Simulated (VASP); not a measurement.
# Fe (P6_3/mmc) in VASP: a series of runs

The runs below take Fe through relaxation of cell and atoms, single point, with RPBE+D3(BJ), PBEsol, PBE.

All numbers are computed with VASP 6.6.1; they aren't measurements. Logs are shortened: lines on timing, memory, paths and dates and some standing lists are left out, and cuts for length are marked.

### 1 The cell of the first run

Symmetry: P6_3/mmc, No. 194, hexagonal system. Conventional cell: a = 2.434 Å, b = 2.434 Å, c = 3.842 Å, α = 90.00°, β = 90.00°, γ = 120.00°. Fe (site symmetry -6m2) has 12 Fe at 2.38 to 2.43 Å within 3.1 Å.

This isn't the form of Fe at room conditions, which is bcc.

### 2 Relaxation of cell and atoms, RPBE+D3(BJ), collinear spin, ferromagnetic start

Contents of INCAR:

```
SYSTEM = Fe
  PREC = Accurate
  ENCUT = 690
  EDIFF = 1E-7
  ISMEAR = -1
  SIGMA = 0.05
  LREAL = .False.
  LASPH = .True.
  NELM = 200
  ALGO = Normal
  ISIF = 3
  LWAVE = .False.
  LCHARG = .False.
  ISPIN = 2
  MAGMOM = 3 3
  LORBIT = 11
  LMAXMIX = 4
  GGA = RP
  IVDW = 12
  IBRION = 2
  NSW = 60
  EDIFFG = -0.01
  GGA_COMPAT = .False.
  NELMIN = 4
```

Contents of KPOINTS:

```
Automatic mesh
0
Gamma
  12 12 7
  0 0 0
```

Contents of POSCAR:

```
Fe
1.0
    2.4341575853      0.0000000000      0.0000000000
   -1.2170787927      2.1080423057      0.0000000000
    0.0000000000      0.0000000000      3.8419344700
Fe
2
Direct
    0.6666666667      0.3333333333      0.7500000000
    0.3333333333      0.6666666667      0.2500000000
```

Potentials or basis: VASP PAW PBE potentials, release 64 (Fe_sv).

The run is started by

```sh
cat potpaw_PBE.64/Fe_sv/POTCAR > POTCAR
mpirun -np 1 vasp_std > vasp.out
```

OUTCAR:

```text
SYSTEM = Fe
   PREC = Accurate
   ENCUT = 690
   EDIFF = 1E-7
   ISMEAR = -1
   LREAL = .False.
   LASPH = .True.
   NELM = 200
   ISIF = 3
   ISPIN = 2
   LORBIT = 11
   GGA = RP
   IVDW = 12
   IBRION = 2
   NSW = 60
   EDIFFG = -0.01
   NELMIN = 4
 IVDW          = 12

 ion  position               nearest neighbor table
   1  0.667  0.333  0.750-   2 2.38   2 2.38   2 2.38   2 2.38   2 2.38   2 2.38
   2  0.333  0.667  0.250-   1 2.38   1 2.38   1 2.38   1 2.38   1 2.38   1 2.38

  LATTYP: Found a hexagonal cell.
 ALAT       =     2.4341575853
 C/A-ratio  =     1.5783425417

  Lattice vectors:

 A1 = (   2.4341575853,   0.0000000000,   0.0000000000)
 A2 = (  -1.2170787927,   2.1080423057,   0.0000000000)
 A3 = (   0.0000000000,   0.0000000000,   3.8419344700)

Analysis of symmetry for initial positions (statically):
=====================================================================
 Subroutine PRICEL returns:
 Original cell was already a primitive cell.

 Routine SETGRP: Setting up the symmetry group for a
 hexagonal supercell.

 Subroutine GETGRP returns: Found 24 space group operations
 (whereof 12 operations were pure point group operations)
 out of a pool of 24 trial point group operations.

The static configuration has the point symmetry D_3d.
 The point group associated with its full space group is D_6h.

Analysis of symmetry for dynamics (positions and initial velocities):
=====================================================================
 Subroutine PRICEL returns:
 Original cell was already a primitive cell.

 Routine SETGRP: Setting up the symmetry group for a
 hexagonal supercell.

 Subroutine GETGRP returns: Found 24 space group operations
 (whereof 12 operations were pure point group operations)
 out of a pool of 24 trial point group operations.

The dynamic configuration has the point symmetry D_3d.
 The point group associated with its full space group is D_6h.

Analysis of structural, dynamic, and magnetic symmetry:
=====================================================================
 Subroutine PRICEL returns:
 Original cell was already a primitive cell.

 Routine SETGRP: Setting up the symmetry group for a
 hexagonal supercell.

 Subroutine GETGRP returns: Found 24 space group operations
 (whereof 12 operations were pure point group operations)
 out of a pool of 24 trial point group operations.

The overall configuration has the point symmetry D_3d.
 The point group associated with its full space group is D_6h.

 Subroutine INISYM returns: Found 24 space group operations
 (whereof 12 operations are pure point group operations),
 and found     1 'primitive' translations

----------------------------------------------------------------------------------------

                                     Primitive cell

  volume of cell :      19.7141

  direct lattice vectors                    reciprocal lattice vectors
     2.434157585  0.000000000  0.000000000     0.410819746  0.237186891  0.000000000
    -1.217078793  2.108042306  0.000000000     0.000000000  0.474373781  0.000000000
     0.000000000  0.000000000  3.841934470     0.000000000  0.000000000  0.260285543

  length of vectors
     2.434157585  2.434157585  3.841934470     0.474373781  0.474373781  0.260285543

  position of ions in fractional coordinates (direct lattice)
     0.666666667  0.333333333  0.750000000
     0.333333333  0.666666667  0.250000000

  ion indices of the primitive-cell ions
   primitive index   ion index
                 1           1
                 2           2

----------------------------------------------------------------------------------------

 KPOINTS: Automatic mesh

Automatic generation of k-mesh.
 Grid dimensions read from file:
 generate k-points for:   12   12    7

 Generating k-lattice:

  Cartesian coordinates                     Fractional coordinates (reciprocal lattice)
     0.034234979  0.019765574  0.000000000     0.083333333 -0.000000000  0.000000000
     0.000000000  0.039531148  0.000000000     0.000000000  0.083333333  0.000000000
     0.000000000  0.000000000  0.037183649     0.000000000  0.000000000  0.142857143

  Length of vectors
     0.039531148  0.039531148  0.037183649

  Shift w.r.t. Gamma in fractional coordinates (k-lattice)
     0.000000000  0.000000000  0.000000000

 Subroutine IBZKPT returns following result:
 ===========================================

 Found     76 irreducible k-points:

 Following reciprocal coordinates:
            Coordinates               Weight
  0.000000  0.000000  0.000000      1.000000
  0.083333  0.000000  0.000000      6.000000
  0.166667  0.000000  0.000000      6.000000
  0.250000  0.000000  0.000000      6.000000
  0.333333  0.000000  0.000000      6.000000
  0.416667  0.000000  0.000000      6.000000
[... 16 lines left out ...]
  0.250000  0.000000  0.142857     12.000000
  0.333333  0.000000  0.142857     12.000000
 [... further k-points ...]
   k-points           NKPTS =     76   k-points in BZ     NKDIM =     76   number of bands    NBANDS=     23
   number of dos      NEDOS =    301   number of ions     NIONS =      2
   total plane-waves  NPLWV =  20736
   dimension x,y,z NGX =    24 NGY =   24 NGZ =   36
   dimension x,y,z NGXF=    48 NGYF=   48 NGZF=   72
   ions per type =               2
   NGX,Y,Z   is equivalent  to a cutoff of  16.39, 16.39, 15.58 a.u.
   NGXF,Y,Z  is equivalent  to a cutoff of  32.78, 32.78, 31.16 a.u.
 SYSTEM =  Fe
   PREC   = accura    normal or accurate (medium, high low for compatibility)
   ISTART =      0    job   : 0-new  1-cont  2-samecut
   ICHARG =      2    charge: 1-file 2-atom 10-const
   ISPIN  =      2    spin polarized calculation?
   LNONCOLLINEAR =      F non collinear calculations
   LSORBIT =      F    spin-orbit coupling
   LASPH  =      T    aspherical Exc in radial PAW
   ENCUT  =  690.0 eV  50.71 Ry    7.12 a.u.   5.21  5.21  8.23*2*pi/ulx,y,z
   NELM   =    200;   NELMIN=  4; NELMDL= -5     # of ELM steps
   EDIFF  = 0.1E-06   stopping-criterion for ELM
   LREAL  =      F    real-space projection
   EDIFFG = -.1E-01   stopping-criterion for IOM
   NSW    =     60    number of steps for IOM
   IBRION =      2    ionic relax: 0-MD 1-quasi-New 2-CG
   NFREE  =      1    steps in history (QN), initial steepest desc. (CG)
   ISIF   =      3    stress and relaxation
   ISYM   =      2    0-nonsym 1-usesym 2-fastsym
   POTIM  = 0.5000    time-step for ionic-motion
   TEBEG  =    0.0;   TEEND  =   0.0 temperature during run
   PSTRESS=    0.0 pullay stress
   NELECT =      32.0000    total number of electrons
   NUPDOWN=      -1.0000    fix difference up-down
   EMIN   =  10.00;   EMAX   =-10.00  energy-range for DOS
   EFERMI =   0.00;   METHOD = LEGACY
   ISMEAR =    -1;   SIGMA  =   0.05  broadening in eV -4-tet -1-fermi 0-gaus
   EFERMI_NEDOS =   21; number of points for ismear=-14 and -15
   IALGO  =     38    algorithm
   IMIX   =      4    mixing-type and parameters
     AMIX     =   0.40;   BMIX     =  1.00
     AMIX_MAG =   1.60;   BMIX_MAG =  1.00
  volume/ion in A,a.u.               =       9.86        66.52
  Fermi-wavevector in a.u.,A,eV,Ry     =   1.923972  3.635781 50.364275  3.701670
  Thomas-Fermi vector in A             =   2.957694
   LORBIT       =     11    0 simple, 1 ext, 2 COOP (PROOUT), +10 PAW based schemes
   GGA     = RP    functional components
   LHFCALC =     F    Hartree Fock is set to
   AEXX    =    0.0000 exact exchange contribution
   IVDW    =    12    specifies the selected vdW correction
   LEPSILON=     F    determine dielectric tensor
   LRPA    =     F    only Hartree local field effects (RPA)
 conjugate gradient relaxation of ions
 spin polarized calculation
  energy-cutoff  :      690.00
  volume of cell :       19.71
 maximum number of plane-waves:       821
 NGX is ok and might be reduce to    24
   NGX = 11   NGY = 11   NGZ = 17

--------------------------------------- Ionic step        1  -------------------------------------------

 number of electron      31.9999990 magnetization      -0.0013936

 number of electron      31.9999990 magnetization       0.0002200

 Free energy of the ion-electron system (eV)
  ---------------------------------------------------
  ext. energy  EPLUGINS =         0.00000000
  ---------------------------------------------------
  free energy    TOTEN  =       -15.38229944 eV

  energy without entropy =      -15.36263408  energy(sigma->0) =      -15.37246676

------------------------ aborting loop because EDIFF is reached ----------------------------------------

 Edisp (eV)   -4.29060

 E8    (eV) :    -2.8164

  FORCE on cell =-STRESS in cart. coord.  units (eV):
  Direction    XX          YY          ZZ          XY          YZ          ZX
  --------------------------------------------------------------------------------------
  -------------------------------------------------------------------------------------
  Total      -2.36470    -2.36470    -2.03539     0.00000    -0.00000    -0.00000
  in kB    -192.18035  -192.18035  -165.41708     0.00000    -0.00000    -0.00000
  external pressure =     -183.26 kB  Pullay stress =        0.00 kB
[... 317 lines left out ...]
--------------------------------------- Ionic step        9  -------------------------------------------

 number of electron      32.0000004 magnetization      -0.0000000

 number of electron      32.0000004 magnetization       0.0000000

 Free energy of the ion-electron system (eV)
  ---------------------------------------------------
  ext. energy  EPLUGINS =         0.00000000
  ---------------------------------------------------
  free energy    TOTEN  =       -15.21235038 eV

  energy without entropy =      -15.19430520  energy(sigma->0) =      -15.20332779

 E-fermi :  15.7648     XC(G=0): -14.8953

 val. band max:       15.7527646055   @ k =   0.3333   0.2500   0.2857
 cond. band min:      15.7852056594   @ k =   0.4167   0.0833   0.4286
 fundamental gap:      0.0324410539
 Fermi energy:        15.7647687730

 spin component 1

 k-point     1 :       0.0000    0.0000    0.0000
  band No.  band energies     occupation
      1     -71.8203      1.00000
      2     -71.6310      1.00000
      3     -38.1714      1.00000
      4     -37.4470      1.00000
      5     -37.4470      1.00000
      6     -37.3227      1.00000
[... 613 lines left out ...]
     22      28.7711      0.00000
     23      33.6386      0.00000

 [... further k-points ...]

 spin component 2

 k-point     1 :       0.0000    0.0000    0.0000
  band No.  band energies     occupation
      1     -71.8203      1.00000
      2     -71.6310      1.00000
      3     -38.1714      1.00000
      4     -37.4470      1.00000
      5     -37.4470      1.00000
      6     -37.3227      1.00000
[... 613 lines left out ...]
     22      28.7711      0.00000
     23      33.6386      0.00000

 [... further k-points ...]

------------------------ aborting loop because EDIFF is reached ----------------------------------------

 Edisp (eV)   -4.52574

 E8    (eV) :    -2.9657

  FORCE on cell =-STRESS in cart. coord.  units (eV):
  Direction    XX          YY          ZZ          XY          YZ          ZX
  --------------------------------------------------------------------------------------
  -------------------------------------------------------------------------------------
  Total       0.00133     0.00133     0.00227    -0.00000     0.00000    -0.00000
  in kB       0.11432     0.11432     0.19476    -0.00000     0.00000    -0.00000
  external pressure =        0.14 kB  Pullay stress =        0.00 kB
[... 17 lines left out ...]
  FREE ENERGIE OF THE ION-ELECTRON SYSTEM (eV)
  ---------------------------------------------------
  free  energy   TOTEN  =       -19.7380910072 eV

  energy  without entropy=      -19.7200458262  energy(sigma->0) =      -19.72906842

 reached required accuracy - stopping structural energy minimisation

 total charge

# of ion       s       p       d       tot
------------------------------------------
    1        2.223   6.078   5.582  13.883
    2        2.223   6.078   5.582  13.883
--------------------------------------------------
tot          4.447  12.156  11.163  27.767

 magnetization (x)

# of ion       s       p       d       tot
------------------------------------------
    1        0.000  -0.000  -0.000  -0.000
    2        0.000  -0.000  -0.000  -0.000
--------------------------------------------------
tot          0.000  -0.000  -0.000  -0.000
```

Run time: 4.2 min. Hardware: 1 thread of Intel Xeon 6975P-C (Granite Rapids), shared host; peak memory 0.23 GiB.

Results:

```
Free energy                                           : -19.7381 eV
Relaxed volume                                        : 9.32 Å³/atom
Relaxed cell                                          : a = 2.384 Å, b = 2.384 Å, c = 3.787 Å, α = 90.00°, β = 90.00°, γ = 120.00°
Space group after relaxing (to 0.1 Å)                 : P6_3/mmc (No. 194)
Energy gained by relaxing                             : 32.6 meV/atom
Ionic steps                                           : 9
Pressure after relaxing                               : 0.0 GPa
Band gap on the k mesh                                : zero (filled and empty bands overlap)
Net moment                                            : 0.00 μB per cell
Valence electrons inside the program's atomic spheres : Fe 13.88
Dispersion energy per atom                            : -2.263 eV
```

Step by step:
```
step  energy change (eV)  largest force (eV/Å)  pressure (GPa)  volume (Å³)
   1              0.0000                0.0000          -18.33        19.71
   2              0.2260                0.0000           52.20        16.67
   3             -0.0648                0.0000           -0.67        18.68
   4             -0.0649                0.0000           -0.02        18.64
   5             -0.0649                0.0000            0.39        18.62
   6             -0.0651                0.0000            0.30        18.62
   7             -0.0652                0.0000            0.32        18.62
   8             -0.0652                0.0000           -0.48        18.66
   9             -0.0652                0.0000            0.01        18.64
```

Final structure:
```
CELL_PARAMETERS angstrom
2.38421 0.00000 0.00000
-1.19210 2.06479 0.00000
0.00000 0.00000 3.78654
ATOMIC_POSITIONS crystal
Fe 0.66667 0.33333 0.75000
Fe 0.33333 0.66667 0.25000
```

Levels at points of the mesh, in eV from the Fermi level:
Spin up:
```csv
k point,band 13,band 14,band 15,band 16,band 17,band 18,band 19,band 20
"(0.00, 0.00, 0.00)",-1.79,-1.38,-1.38,-0.96,-0.96,0.36,0.79,0.79
"(0.50, 0.00, 0.00)",-2.23,-1.78,-1.25,0.94,1.20,1.21,2.96,5.33
```
Spin down:
```tsv
k point	band 13	band 14	band 15	band 16	band 17	band 18	band 19	band 20
(0.00, 0.00, 0.00)	-1.79	-1.38	-1.38	-0.96	-0.96	0.36	0.79	0.79
(0.50, 0.00, 0.00)	-2.23	-1.78	-1.25	0.94	1.20	1.21	2.96	5.33
```

Caveat: the dispersion term is far too large for a dense solid, which distorts pressure and volume; the moments typed at the start vanished in this run; the PAW data sets were made with another functional, which shifts forces and pressure a little.

### 3 Single point, PBEsol

Contents of INCAR:

```
PREC = Accurate
ENCUT = 690
EDIFF = 1E-6
ISMEAR = -1
SIGMA = 0.05
LREAL = F
LASPH = T
NELM = 120
ALGO = Normal
ISIF = 2
LWAVE = F
LCHARG = F
GGA = PS
NBANDS = 23
GGA_COMPAT = F
```

Contents of KPOINTS:

```
regular mesh
0
Gamma
  12 12 7
```

POSCAR is that of step 2.

Potentials or basis: VASP PAW PBE potentials, release 64 (Fe_sv).

The run is started by

```sh
cat potpaw_PBE.64/Fe_sv/POTCAR > POTCAR
mpirun -np 1 vasp_std > vasp.out
```

It took 24 s on 1 thread of AMD EPYC 9R45 (Zen 5), shared host; peak memory 0.14 GiB.

The run converged. Its results:

```
Free energy            : -18.1383 eV
Pressure               : -3.4 GPa
Band gap on the k mesh : zero (bands 16 and 17 overlap by 1.87 eV)
```

Stress tensor (GPa, compression positive):
```
-3.91  0.00  0.00
 0.00 -3.91  0.00
 0.00  0.00 -2.25
```

Levels at points of the mesh, in eV from the Fermi level:
```tsv
k point	band 12	band 13	band 14	band 15	band 16	band 17	band 18	band 19	band 20	band 21
(0.00, 0.00, 0.00)	-1.77	-1.62	-1.27	-1.27	-0.92	-0.92	0.42	0.74	0.74	9.08
(0.50, 0.00, 0.00)	-2.23	-2.10	-1.63	-1.14	0.85	1.09	1.14	2.75	4.95	11.46
```

Caveat: the cell stands under tension; the PAW data sets were made with another functional, which shifts forces and pressure a little; the run has no spin polarisation.

### 4 Single point, PBE, collinear spin, ferromagnetic start

Contents of INCAR:

```
SYSTEM = Fe
ALGO = Normal ; EDIFF = 1E-6
ENCUT = 690 ; GGA = PE
GGA_COMPAT = .FALSE. ; ISIF = 2
ISMEAR = 0 ; ISPIN = 2
LASPH = .TRUE. ; LCHARG = .FALSE.
LMAXMIX = 4 ; LORBIT = 11
LREAL = .FALSE. ; LWAVE = .FALSE.
MAGMOM = 3 3 ; NBANDS = 27
NELM = 200 ; PREC = Accurate
SIGMA = 0.015
```

Contents of KPOINTS:

```
k-points
0
G
  12 12 7
  0 0 0
```

POSCAR is that of step 3.

The run is started by

```sh
cat potpaw_PBE.64/Fe_sv/POTCAR > POTCAR
mpirun -np 1 vasp_std > vasp.out
```

Run time: 78 s. Hardware: 1 thread of Intel Xeon Platinum 8375C at 2.90GHz (Ice Lake), shared host; peak memory 0.22 GiB.

It converged, with:

* Free energy: -16.5501 eV
* Pressure: 8.5 GPa
* Band gap on the k mesh: zero (filled and empty bands overlap)
* Net moment: 0.00 μB per cell
* Valence electrons inside the program's atomic spheres: Fe 13.83

Stress tensor (GPa, compression positive):
```
 7.77  0.00  0.00
 0.00  7.77  0.00
 0.00  0.00 10.08
```

Levels at points of the mesh, in eV from the Fermi level:
Spin up:
```tsv
k point	band 14	band 15	band 16	band 17	band 18	band 19
(0.00, 0.00, 0.00)	-1.28	-1.28	-0.93	-0.93	0.42	0.72
(0.50, 0.00, 0.00)	-1.64	-1.15	0.83	1.07	1.12	2.74
```
Spin down:
```
           k point  band 12  band 13  band 14  band 15  band 16  band 17  band 18  band 19  band 20  band 21
(0.00, 0.00, 0.00)    -1.78    -1.63    -1.28    -1.28    -0.93    -0.93     0.42     0.72     0.72     9.08
(0.50, 0.00, 0.00)    -2.24    -2.11    -1.64    -1.15     0.83     1.07     1.12     2.74     4.94    11.47
```

Caveat: the cell stands under pressure; the moments typed at the start vanished in this run.

### 5 Single point, PBE, collinear spin, ferromagnetic start

Contents of INCAR:

```
SYSTEM = Fe
  PREC = Accurate
  ENCUT = 690
  EDIFF = 1E-6
  ISMEAR = -1
  SIGMA = 0.05
  LREAL = .False.
  LASPH = .True.
  NELM = 200
  ALGO = Normal
  ISIF = 2
  LWAVE = .False.
  LCHARG = .False.
  ISPIN = 2
  MAGMOM = 3 3
  LORBIT = 11
  LMAXMIX = 4
  GGA = PE
  NBANDS = 27
  GGA_COMPAT = .False.
```

Contents of KPOINTS:

```
regular mesh
0
Gamma
  9 9 5
  0 0 0
```

POSCAR is that of step 4.

The run is started by

```sh
cat potpaw_PBE.64/Fe_sv/POTCAR > POTCAR
mpirun -np 1 vasp_std > vasp.out
```

It took 40 s on 1 thread of AMD EPYC 9R45 (Zen 5), shared host; peak memory 0.16 GiB.

Results (log left out):

| Item | Value |
| --- | --- |
| Free energy | -16.5811 eV |
| Pressure | 8.4 GPa |
| Band gap on the k mesh | zero (filled and empty bands overlap) |
| Net moment | 0.00 μB per cell |
| Valence electrons inside the program's atomic spheres | Fe 13.83 |

Stress tensor (GPa, compression positive):
```
7.80 0.00 0.00
0.00 7.80 0.00
0.00 0.00 9.65
```

Levels at points of the mesh, in eV from the Fermi level:
Spin up:
```
           k point  band 13  band 14  band 15  band 16  band 17  band 18  band 19  band 20
(0.00, 0.00, 0.00)    -1.64    -1.30    -1.30    -0.94    -0.94     0.41     0.71     0.71
```
Spin down:
| k point | band 13 | band 14 | band 15 | band 16 | band 17 | band 18 | band 19 | band 20 |
| --- | --- | --- | --- | --- | --- | --- | --- | --- |
| (0.00, 0.00, 0.00) | -1.64 | -1.31 | -1.31 | -0.94 | -0.94 | 0.41 | 0.71 | 0.71 |

Caveat: the cell stands under pressure; the moments typed at the start vanished in this run.

The gap in the log of VASP goes by the Fermi energy; the results here count the filled bands.